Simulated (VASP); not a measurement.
# Ga2AsP (P-4m2) in VASP: single point with HSE06

Aim: the single point of Ga2AsP with HSE06.

Program: VASP 6.6.1. These are calculated values, not measurements. Logs are shortened: lines on timing, memory, paths and dates and some standing lists are left out, and cuts for length are marked.

### 1 The cell of the first run

Symmetry: P-4m2, No. 115, tetragonal system. The conventional cell has a = 3.931 Å, b = 3.931 Å, c = 5.553 Å, α = 90.00°, β = 90.00°, γ = 90.00°. P (site symmetry -4m2) has 4 Ga at 2.38 Å within 3.1 Å. Ga (site symmetry 2mm) has 2 P at 2.38 Å and 2 As at 2.43 Å within 3.1 Å. Within 3.2 Å of As (site symmetry -4m2) lie 4 Ga at 2.43 Å.

### 2 Single point, HSE06

The input, POSCAR:

```
Ga2AsP
1.0
    3.9313280010      0.0000000000      0.0000000000
    0.0000000000      3.9313280010      0.0000000000
    0.0000000000      0.0000000000      5.5531814462
P Ga As
1 2 1
Direct
    0.0000000000      0.0000000000      0.0000000000
    0.0000000000      0.5000000000      0.7585251816
    0.5000000000      0.0000000000      0.2414748184
    0.5000000000      0.5000000000      0.5000000000
```

The input, INCAR.step1:

```
SYSTEM = Ga2AsP
PREC = Accurate
ENCUT = 400
EDIFF = 1E-5
ISMEAR = 0
SIGMA = 0.01
LREAL = .FALSE.
LASPH = .TRUE.
NELM = 120
ALGO = Normal
ISIF = 2
LWAVE = .TRUE.
GGA = PE
NBANDS = 26
GGA_COMPAT = .FALSE.
```

The input, INCAR.step2:

```
SYSTEM = Ga2AsP
PREC = Accurate
ENCUT = 400
EDIFF = 1E-6
ISMEAR = 0
SIGMA = 0.01
LREAL = .FALSE.
LASPH = .TRUE.
NELM = 120
ALGO = Normal
ISIF = 2
LWAVE = .FALSE.
LCHARG = .TRUE.
GGA = PE
LHFCALC = .TRUE.
HFSCREEN = 0.2079
PRECFOCK = Normal
LELF = .TRUE.
LVHAR = .TRUE.
ISTART = 1
NBANDS = 26
GGA_COMPAT = .FALSE.
```

The input, KPOINTS:

```
regular mesh
0
G
  4 4 4
  0 0 0
```

Potentials or basis: VASP PAW PBE potentials, release 64 (P, Ga_d, As).

The run is started by

```
$ cat potpaw_PBE.64/P/POTCAR potpaw_PBE.64/Ga_d/POTCAR potpaw_PBE.64/As/POTCAR > POTCAR
$ cp INCAR.step1 INCAR
$ mpirun -np 1 vasp_std > vasp.out
$ cp INCAR.step2 INCAR
$ mpirun -np 1 vasp_std > vasp.out
```

OUTCAR:

```text
SYSTEM = Ga2AsP
   PREC = Accurate
   ENCUT = 400
   EDIFF = 1E-6
   ISMEAR = 0
   LREAL = .FALSE.
   LASPH = .TRUE.
   NELM = 120
   ISIF = 2
   GGA = PE
   LHFCALC = .TRUE.
   HFSCREEN = 0.2079
   PRECFOCK = Normal
   ISTART = 1

 ion  position               nearest neighbor table
   1  0.000  0.000  0.000-   2 2.38   3 2.38   2 2.38   3 2.38
   2  0.000  0.500  0.759-   1 2.38   1 2.38   4 2.43   4 2.43
   3  0.500  0.000  0.241-   1 2.38   1 2.38   4 2.43   4 2.43
   4  0.500  0.500  0.500-   2 2.43   3 2.43   3 2.43   2 2.43

  LATTYP: Found a simple tetragonal cell.
 ALAT       =     3.9313280010
 C/A-ratio  =     1.4125459501

  Lattice vectors:

 A1 = (   3.9313280010,   0.0000000000,   0.0000000000)
 A2 = (   0.0000000000,   3.9313280010,   0.0000000000)
 A3 = (   0.0000000000,   0.0000000000,   5.5531814462)

Analysis of symmetry for initial positions (statically):
=====================================================================
 Subroutine PRICEL returns:
 Original cell was already a primitive cell.

 Routine SETGRP: Setting up the symmetry group for a
 simple tetragonal supercell.

 Subroutine GETGRP returns: Found  8 space group operations
 (whereof  8 operations were pure point group operations)
 out of a pool of 16 trial point group operations.

The static configuration has the point symmetry D_2d.

Analysis of symmetry for dynamics (positions and initial velocities):
=====================================================================
 Subroutine PRICEL returns:
 Original cell was already a primitive cell.

 Routine SETGRP: Setting up the symmetry group for a
 simple tetragonal supercell.

 Subroutine GETGRP returns: Found  8 space group operations
 (whereof  8 operations were pure point group operations)
 out of a pool of 16 trial point group operations.

The dynamic configuration has the point symmetry D_2d.

 Subroutine INISYM returns: Found  8 space group operations
 (whereof  8 operations are pure point group operations),
 and found     1 'primitive' translations

----------------------------------------------------------------------------------------

                                     Primitive cell

  volume of cell :      85.8263

[... 89 lines left out ...]
   IBRION =     -1    ionic relax: 0-MD 1-quasi-New 2-CG
   NFREE  =      0    steps in history (QN), initial steepest desc. (CG)
   ISIF   =      2    stress and relaxation
   ISYM   =      3    0-nonsym 1-usesym 2-fastsym
   POTIM  = 0.5000    time-step for ionic-motion
   TEBEG  =    0.0;   TEEND  =   0.0 temperature during run
   PSTRESS=    0.0 pullay stress
   NELECT =      36.0000    total number of electrons
   NUPDOWN=      -1.0000    fix difference up-down
   EMIN   =  10.00;   EMAX   =-10.00  energy-range for DOS
   EFERMI =   0.00;   METHOD = LEGACY
   ISMEAR =     0;   SIGMA  =   0.01  broadening in eV -4-tet -1-fermi 0-gaus
   EFERMI_NEDOS =   21; number of points for ismear=-14 and -15
   IALGO  =     38    algorithm
   IMIX   =      1    mixing-type and parameters
     AMIX     =   0.40;   BMIX     =  1.00
     AMIX_MAG =   1.60;   BMIX_MAG =  1.00
  volume/ion in A,a.u.               =      21.46       144.80
  Fermi-wavevector in a.u.,A,eV,Ry     =   1.225469  2.315800 20.432866  1.501773
  Thomas-Fermi vector in A             =   2.360505
   LORBIT       =      0    0 simple, 1 ext, 2 COOP (PROOUT), +10 PAW based schemes
   GGA     = PE    functional components
   LHFCALC =     T    Hartree Fock is set to
   PRECFOCK=normal    Normal, Fast or Accurate (Low or Medium for compatibility)
   ENCUT4O =  -1.0   cutoff for four orbital integrals eV
   NKREDX  =     1    reduce k-point grid by
   NKREDY  =     1    reduce k-point grid by
   NKREDZ  =     1    reduce k-point grid by
   AEXX    =    0.2500 exact exchange contribution
   HFSCREEN=    0.2079 screening length (either q_TF or 0.3 A-1)
   HFSCREENC=   0.2079 screening length for correlation (either q_TF or 0.3 A-1)
   ENCUTFOCK=  -1.0 apply spherical cutoff to Coloumb kernel
   IVDW    =     0    specifies the selected vdW correction
   LEPSILON=     F    determine dielectric tensor
   LRPA    =     F    only Hartree local field effects (RPA)
 non-spin polarized calculation
 Gauss-broadening in eV      SIGMA  =   0.01
  energy-cutoff  :      400.00
  volume of cell :       85.83
 maximum number of plane-waves:      1580
 NGX is ok and might be reduce to    28
  NGX = 20; NGY = 20; NGZ = 28

 number of electron      35.9999952 magnetization

 Free energy of the ion-electron system (eV)
  ---------------------------------------------------
  ext. energy  EPLUGINS =         0.00000000
  ---------------------------------------------------
  free energy    TOTEN  =       -20.52351485 eV

  energy without entropy =      -20.52351485  energy(sigma->0) =      -20.52351485

 E-fermi :   3.8885     XC(G=0):  -8.0473

 val. band max:        3.8444092915   @ k =   0.0000   0.0000   0.0000
 cond. band min:       5.7585466524   @ k =   0.5000   0.5000   0.0000
 fundamental gap:      1.9141373609
 Fermi energy:         3.8884763732

 k-point     1 :       0.0000    0.0000    0.0000
  band No.  band energies     occupation
      1     -13.4800      2.00000
      2     -13.3981      2.00000
      3     -13.3981      2.00000
      4     -13.3930      2.00000
      5     -13.3467      2.00000
      6     -13.3467      2.00000
[... 511 lines left out ...]
     25      10.7999      0.00000
     26      10.7999      0.00000

------------------------ aborting loop because EDIFF is reached ----------------------------------------

  FORCE on cell =-STRESS in cart. coord.  units (eV):
  Direction    XX          YY          ZZ          XY          YZ          ZX
  --------------------------------------------------------------------------------------
  -------------------------------------------------------------------------------------
  Total        0.3257466      0.3257466     -0.0847626      0.0000000      0.0000000      0.0000000
  in kB        6.0809299      6.0809299     -1.5823196      0.0000000      0.0000000      0.0000000
  external PRESSURE =       3.5265134 kB  Pullay stress =       0.0000000 kB

 VOLUME and BASIS-vectors are now :
 -----------------------------------------------------------------------------
  energy-cutoff  :      400.00
  volume of cell :       85.83
      direct lattice vectors                 reciprocal lattice vectors
     3.931328001  0.000000000  0.000000000     0.254366972  0.000000000  0.000000000
     0.000000000  3.931328001  0.000000000     0.000000000  0.254366972  0.000000000
     0.000000000  0.000000000  5.553181446     0.000000000  0.000000000  0.180076954

 POSITION                                       TOTAL-FORCE (eV/Angst)
 -----------------------------------------------------------------------------------
      0.00000      0.00000      0.00000        -0.000000     -0.000000      0.000000
      0.00000      1.96566      4.21223        -0.000000      0.000000      0.002665
      1.96566      0.00000      1.34095         0.000000     -0.000000     -0.002665
      1.96566      1.96566      2.77659        -0.000000     -0.000000      0.000000
 -----------------------------------------------------------------------------------
    total drift:                                0.000003      0.000004      0.000004

  FREE ENERGIE OF THE ION-ELECTRON SYSTEM (eV)
  ---------------------------------------------------
  free  energy   TOTEN  =       -20.5235148477 eV

  energy  without entropy=      -20.5235148477  energy(sigma->0) =      -20.52351485
```

OUTCAR.step1:

```text
SYSTEM = Ga2AsP
   PREC = Accurate
   ENCUT = 400
   EDIFF = 1E-5
   ISMEAR = 0
   LREAL = .FALSE.
[... 744 lines left out ...]
      0.00000      1.96566      4.21223         0.000000      0.000000      0.069262
      1.96566      0.00000      1.34095        -0.000000      0.000000     -0.069262
      1.96566      1.96566      2.77659        -0.000000     -0.000000      0.000000
 -----------------------------------------------------------------------------------
    total drift:                                0.000000      0.000000      0.000000

  FREE ENERGIE OF THE ION-ELECTRON SYSTEM (eV)
  ---------------------------------------------------
  free  energy   TOTEN  =       -17.2246078856 eV

  energy  without entropy=      -17.2246078856  energy(sigma->0) =      -17.22460789
```

It took 1.7 h on 1 thread of Intel Xeon 8259CL, shared host; peak memory 0.32 GiB.

What came out:

```
Free energy            : -20.5235 eV
Pressure               : 0.4 GPa
Band gap on the k mesh : 1.91 eV (least direct gap 1.97 eV)
```

Forces in eV/Å, atoms in the order of the input:
```
P    0.000  0.000  0.000
Ga   0.000  0.000  0.003
Ga   0.000  0.000 -0.003
As   0.000  0.000  0.000
```

Levels at points of the mesh, in eV from the valence-band top:
```
           k point  band 16  band 17  band 18  band 19  band 20  band 21
(0.00, 0.00, 0.00)    -0.01     0.00     0.00     1.97     2.25     2.39
(0.50, 0.00, 0.00)    -3.62    -1.64    -1.03     3.53     4.04     6.54
(0.50, 0.50, 0.00)    -2.91    -2.91    -2.77     1.91     2.42     2.43
(0.00, 0.00, 0.50)    -2.13    -1.56    -1.56     2.59     2.93     4.30
(0.50, 0.00, 0.50)    -1.26    -1.19    -0.93     2.09     2.10     5.32
(0.50, 0.50, 0.50)    -3.86    -3.69    -3.62     5.44     5.51     5.77
```

Caveat: the PAW data sets were made with another functional, which shifts forces and pressure a little. A k mesh can miss the band edges.
